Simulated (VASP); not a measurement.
# Al5Ga (Cmmm) in VASP: single point with PBE

Aim: the single point of Al5Ga with PBE.

Program: VASP 6.6.1. These are calculated values, not measurements. Logs are shortened: lines on timing, memory, paths and dates and some standing lists are left out, and cuts for length are marked.

## Step 1: The cell of the first run

The structure is orthorhombic, space group Cmmm (No. 65). The conventional cell has a = 4.143 Å, b = 11.879 Å, c = 4.075 Å, α = 90.00°, β = 90.00°, γ = 90.00°. Within 3.7 Å of Al (site symmetry m2m) lie 10 Al at 2.82 to 2.91 Å and 2 Ga at 2.88 Å. Al (site symmetry m2m) has 10 Al at 2.82 to 2.91 Å and 2 Ga at 2.85 Å within 3.7 Å. Within 4.2 Å of Al (site symmetry mmm) lie 14 Al at 2.85 to 4.14 Å and 4 Ga at 2.91 Å. Within 4.2 Å of Ga (site symmetry mmm) lie 14 Al at 2.85 to 3.94 Å and 4 Ga at 4.07 to 4.14 Å.

## Step 2: Single point, PBE

File INCAR:

```
ALGO = Normal ; EDIFF = 1E-6
ENCUT = 500 ; GGA = PE
GGA_COMPAT = False ; ISIF = 2
ISMEAR = 0 ; LASPH = True
LCHARG = False ; LREAL = False
LWAVE = False ; NBANDS = 23
NELM = 120 ; PREC = Accurate
SIGMA = 0.2
```

File KPOINTS:

```
k-points
0
Gamma
  4 4 4
```

File POSCAR:

```
Al5Ga
1.0
    2.0716925442     -5.9392535511      0.0000000000
    2.0716925442      5.9392535511      0.0000000000
    0.0000000000      0.0000000000      4.0747741635
Al Ga
5 1
Direct
    0.6679431778      0.3320568222      0.0000000000
    0.3320568222      0.6679431778      0.0000000000
    0.8326717881      0.1673282119      0.5000000000
    0.1673282119      0.8326717881      0.5000000000
    0.5000000000      0.5000000000      0.5000000000
    0.0000000000      0.0000000000      0.0000000000
```

Potentials or basis: VASP PAW PBE potentials, release 64 (Al, Ga_d).

On the command line:

```
cat potpaw_PBE.64/Al/POTCAR potpaw_PBE.64/Ga_d/POTCAR > POTCAR
mpirun -np 1 vasp_std > vasp.out
```

OUTCAR:

```text
EDIFF = 1E-6
   ENCUT = 500
   GGA = PE
   ISIF = 2
   ISMEAR = 0
   LASPH = True
   LREAL = False
   NELM = 120
   PREC = Accurate

 ion  position               nearest neighbor table
   1  0.668  0.332  0.000-   3 2.82   3 2.82   2 2.84   2 2.84   5 2.85   5 2.85   6 2.88   6 2.88
                             4 2.91   4 2.91   4 2.91   4 2.91
   2  0.332  0.668  0.000-   4 2.82   4 2.82   1 2.84   1 2.84   5 2.85   5 2.85   6 2.88   6 2.88
                             3 2.91   3 2.91   3 2.91   3 2.91
   3  0.833  0.167  0.500-   1 2.82   1 2.82   6 2.85   6 2.85   4 2.85   4 2.85   5 2.87   5 2.87
                             2 2.91   2 2.91   2 2.91   2 2.91
   4  0.167  0.833  0.500-   2 2.82   2 2.82   6 2.85   6 2.85   3 2.85   3 2.85   5 2.87   5 2.87
                             1 2.91   1 2.91   1 2.91   1 2.91
   5  0.500  0.500  0.500-   1 2.85   2 2.85   1 2.85   2 2.85   4 2.87   3 2.87   4 2.87   3 2.87
                             6 2.91   6 2.91   6 2.91   6 2.91
   6  0.000  0.000  0.000-   3 2.85   4 2.85   3 2.85   4 2.85   1 2.88   2 2.88   1 2.88   2 2.88
                             5 2.91   5 2.91   5 2.91   5 2.91

  LATTYP: Found a base centered orthorhombic cell.
 ALAT       =     4.1433850884
 B/A-ratio  =     2.8668605135
 C/A-ratio  =     0.9834408525

  Lattice vectors:

 A1 = (   2.0716925442,  -5.9392535511,   0.0000000000)
 A2 = (   2.0716925442,   5.9392535511,   0.0000000000)
 A3 = (   0.0000000000,   0.0000000000,   4.0747741635)

Analysis of symmetry for initial positions (statically):
=====================================================================
 Subroutine PRICEL returns:
 Original cell was already a primitive cell.

 Routine SETGRP: Setting up the symmetry group for a
 base centered orthorhombic supercell.

 Subroutine GETGRP returns: Found  8 space group operations
 (whereof  8 operations were pure point group operations)
 out of a pool of  8 trial point group operations.

The static configuration has the point symmetry D_2h.

Analysis of symmetry for dynamics (positions and initial velocities):
=====================================================================
 Subroutine PRICEL returns:
 Original cell was already a primitive cell.

 Routine SETGRP: Setting up the symmetry group for a
 base centered orthorhombic supercell.

 Subroutine GETGRP returns: Found  8 space group operations
 (whereof  8 operations were pure point group operations)
 out of a pool of  8 trial point group operations.

The dynamic configuration has the point symmetry D_2h.

 Subroutine INISYM returns: Found  8 space group operations
 (whereof  8 operations are pure point group operations),
 and found     1 'primitive' translations

----------------------------------------------------------------------------------------

                                     Primitive cell

  volume of cell :     100.2745

  direct lattice vectors                    reciprocal lattice vectors
     2.071692544 -5.939253551  0.000000000     0.241348554 -0.084185663  0.000000000
     2.071692544  5.939253551  0.000000000     0.241348554  0.084185663  0.000000000
     0.000000000  0.000000000  4.074774163     0.000000000  0.000000000  0.245412374

  length of vectors
     6.290202123  6.290202123  4.074774163     0.255609762  0.255609762  0.245412374

  position of ions in fractional coordinates (direct lattice)
     0.667943178  0.332056822  0.000000000
     0.332056822  0.667943178  0.000000000
     0.832671788  0.167328212  0.500000000
     0.167328212  0.832671788  0.500000000
     0.500000000  0.500000000  0.500000000
     0.000000000  0.000000000  0.000000000

  ion indices of the primitive-cell ions
   primitive index   ion index
                 1           1
                 2           2
                 3           3
                 4           4
                 5           5
                 6           6

----------------------------------------------------------------------------------------

 KPOINTS: k-points

Automatic generation of k-mesh.
 Grid dimensions read from file:
 generate k-points for:    4    4    4

 Generating k-lattice:

  Cartesian coordinates                     Fractional coordinates (reciprocal lattice)
     0.060337139 -0.021046416  0.000000000     0.250000000  0.000000000  0.000000000
     0.060337139  0.021046416  0.000000000     0.000000000  0.250000000  0.000000000
     0.000000000  0.000000000  0.061353093     0.000000000  0.000000000  0.250000000

  Length of vectors
     0.063902441  0.063902441  0.061353093

  Shift w.r.t. Gamma in fractional coordinates (k-lattice)
     0.000000000  0.000000000  0.000000000

 Subroutine IBZKPT returns following result:
 ===========================================

 Found     21 irreducible k-points:

 Following reciprocal coordinates:
            Coordinates               Weight
  0.000000  0.000000  0.000000      1.000000
  0.250000  0.000000  0.000000      4.000000
  0.500000  0.000000  0.000000      2.000000
  0.250000  0.250000  0.000000      2.000000
  0.500000  0.250000  0.000000      4.000000
 -0.250000  0.250000  0.000000      2.000000
[... 13 lines left out ...]
 -0.250000  0.250000  0.500000      2.000000
  0.500000  0.500000  0.500000      1.000000
   k-points           NKPTS =     21   k-points in BZ     NKDIM =     21   number of bands    NBANDS=     23
   number of dos      NEDOS =    301   number of ions     NIONS =      6
   total plane-waves  NPLWV =  69120
   dimension x,y,z NGX =    48 NGY =   48 NGZ =   30
   dimension x,y,z NGXF=    96 NGYF=   96 NGZF=   60
   ions per type =               5   1
   NGX,Y,Z   is equivalent  to a cutoff of  12.69, 12.69, 12.24 a.u.
   NGXF,Y,Z  is equivalent  to a cutoff of  25.37, 25.37, 24.48 a.u.
 SYSTEM =  unknown system
   PREC   = accura    normal or accurate (medium, high low for compatibility)
   ISTART =      0    job   : 0-new  1-cont  2-samecut
   ICHARG =      2    charge: 1-file 2-atom 10-const
   ISPIN  =      1    spin polarized calculation?
   LNONCOLLINEAR =      F non collinear calculations
   LSORBIT =      F    spin-orbit coupling
   LASPH  =      T    aspherical Exc in radial PAW
   ENCUT  =  500.0 eV  36.75 Ry    6.06 a.u.  11.47 11.47  7.43*2*pi/ulx,y,z
   NELM   =    120;   NELMIN=  2; NELMDL= -5     # of ELM steps
   EDIFF  = 0.1E-05   stopping-criterion for ELM
   LREAL  =      F    real-space projection
   EDIFFG = 0.1E-04   stopping-criterion for IOM
   NSW    =      0    number of steps for IOM
   IBRION =     -1    ionic relax: 0-MD 1-quasi-New 2-CG
   NFREE  =      0    steps in history (QN), initial steepest desc. (CG)
   ISIF   =      2    stress and relaxation
   ISYM   =      2    0-nonsym 1-usesym 2-fastsym
   POTIM  = 0.5000    time-step for ionic-motion
   TEBEG  =    0.0;   TEEND  =   0.0 temperature during run
   PSTRESS=    0.0 pullay stress
   NELECT =      28.0000    total number of electrons
   NUPDOWN=      -1.0000    fix difference up-down
   EMIN   =  10.00;   EMAX   =-10.00  energy-range for DOS
   EFERMI =   0.00;   METHOD = LEGACY
   ISMEAR =     0;   SIGMA  =   0.20  broadening in eV -4-tet -1-fermi 0-gaus
   EFERMI_NEDOS =   21; number of points for ismear=-14 and -15
   IALGO  =     38    algorithm
   IMIX   =      4    mixing-type and parameters
     AMIX     =   0.40;   BMIX     =  1.00
     AMIX_MAG =   1.60;   BMIX_MAG =  1.00
  volume/ion in A,a.u.               =      16.71       112.78
  Fermi-wavevector in a.u.,A,eV,Ry     =   1.070033  2.022070 15.578278  1.144971
  Thomas-Fermi vector in A             =   2.205731
   LORBIT       =      0    0 simple, 1 ext, 2 COOP (PROOUT), +10 PAW based schemes
   GGA     = PE    functional components
   LHFCALC =     F    Hartree Fock is set to
   AEXX    =    0.0000 exact exchange contribution
   IVDW    =     0    specifies the selected vdW correction
   LEPSILON=     F    determine dielectric tensor
   LRPA    =     F    only Hartree local field effects (RPA)
 non-spin polarized calculation
 Gauss-broadening in eV      SIGMA  =   0.20
  energy-cutoff  :      500.00
  volume of cell :      100.27
 maximum number of plane-waves:      2593
 NGX is ok and might be reduce to    48

 number of electron      28.0000003 magnetization

 Free energy of the ion-electron system (eV)
  ---------------------------------------------------
  ext. energy  EPLUGINS =         0.00000000
  ---------------------------------------------------
  free energy    TOTEN  =       -21.57421747 eV

  energy without entropy =      -21.53714176  energy(sigma->0) =      -21.55567961

 E-fermi :   7.5630     XC(G=0): -10.3997

 val. band max:        7.5087860947   @ k =   0.0000   0.0000   0.5000
 cond. band min:       7.6223272043   @ k =   0.2500   0.2500   0.2500
 fundamental gap:      0.1135411097
 Fermi energy:         7.5630268937

 k-point     1 :       0.0000    0.0000    0.0000
  band No.  band energies     occupation
      1      -7.2218      2.00000
      2      -7.2132      2.00000
      3      -7.2107      2.00000
      4      -7.2089      2.00000
      5      -7.1987      2.00000
      6      -3.5546      2.00000
[... 15 lines left out ...]
     22      13.3644      0.00000
     23      13.4142      0.00000

 k-point     2 :       0.2500    0.0000    0.0000
  band No.  band energies     occupation
      1      -7.2166      2.00000
      2      -7.2160      2.00000
      3      -7.2126      2.00000
      4      -7.2034      2.00000
      5      -7.2022      2.00000
      6      -2.9494      2.00000
[... 15 lines left out ...]
     22      11.5656      0.00000
     23      11.6525      0.00000
[... 466 lines left out ...]
     22      12.7468      0.00000
     23      12.9555      0.00000

 k-point    21 :       0.5000    0.5000    0.5000
  band No.  band energies     occupation
      1      -7.2303      2.00000
      2      -7.2106      2.00000
      3      -7.2097      2.00000
      4      -7.2071      2.00000
      5      -7.1905      2.00000
      6      -0.6910      2.00000
[... 15 lines left out ...]
     22      11.5287      0.00000
     23      11.6884      0.00000

------------------------ aborting loop because EDIFF is reached ----------------------------------------

  FORCE on cell =-STRESS in cart. coord.  units (eV):
  Direction    XX          YY          ZZ          XY          YZ          ZX
  --------------------------------------------------------------------------------------
  -------------------------------------------------------------------------------------
  Total       -0.1782036      0.0444673      0.0957093      0.0000000      0.0000000      0.0000000
  in kB       -2.8473204      0.7104940      1.5292348      0.0000000      0.0000000      0.0000000
  external PRESSURE =      -0.2025306 kB  Pullay stress =       0.0000000 kB

 VOLUME and BASIS-vectors are now :
 -----------------------------------------------------------------------------
  energy-cutoff  :      500.00
  volume of cell :      100.27
      direct lattice vectors                 reciprocal lattice vectors
     2.071692544 -5.939253551  0.000000000     0.241348554 -0.084185663  0.000000000
     2.071692544  5.939253551  0.000000000     0.241348554  0.084185663  0.000000000
     0.000000000  0.000000000  4.074774163     0.000000000  0.000000000  0.245412374

 POSITION                                       TOTAL-FORCE (eV/Angst)
 -----------------------------------------------------------------------------------
      2.07169     -1.99491      0.00000         0.000000     -0.015237      0.000000
      2.07169      1.99491      0.00000         0.000000      0.015237      0.000000
      2.07169     -3.95164      2.03739         0.000000      0.002634     -0.000000
      2.07169      3.95164      2.03739         0.000000     -0.002634     -0.000000
      2.07169      0.00000      2.03739        -0.000000     -0.000000     -0.000000
      0.00000      0.00000      0.00000        -0.000000     -0.000000     -0.000000
 -----------------------------------------------------------------------------------
    total drift:                                0.000000      0.000000     -0.000000

  FREE ENERGIE OF THE ION-ELECTRON SYSTEM (eV)
  ---------------------------------------------------
  free  energy   TOTEN  =       -21.5742174702 eV

  energy  without entropy=      -21.5371417580  energy(sigma->0) =      -21.55567961
```

Run time: 38 s. Hardware: 1 thread of Intel Xeon 8481C, shared host; peak memory 0.26 GiB.

What came out:

* Free energy: -21.5742 eV
* Pressure: 0.0 GPa
* Largest force: 0.015 eV/Å
* Band gap on the k mesh: zero (bands 14 and 15 overlap by 3.69 eV)

Forces on the atoms (eV/Å):
```
Al   0.000 -0.015  0.000
Al   0.000  0.015  0.000
Al   0.000  0.003  0.000
Al   0.000 -0.003  0.000
Al   0.000  0.000  0.000
Ga   0.000  0.000  0.000
```

Caveat: the k points lie up to 0.40 Å⁻¹ apart, too coarse for converged energies and pressures of a metal.

The gap in the log of VASP goes by the Fermi energy; the results here count the filled bands.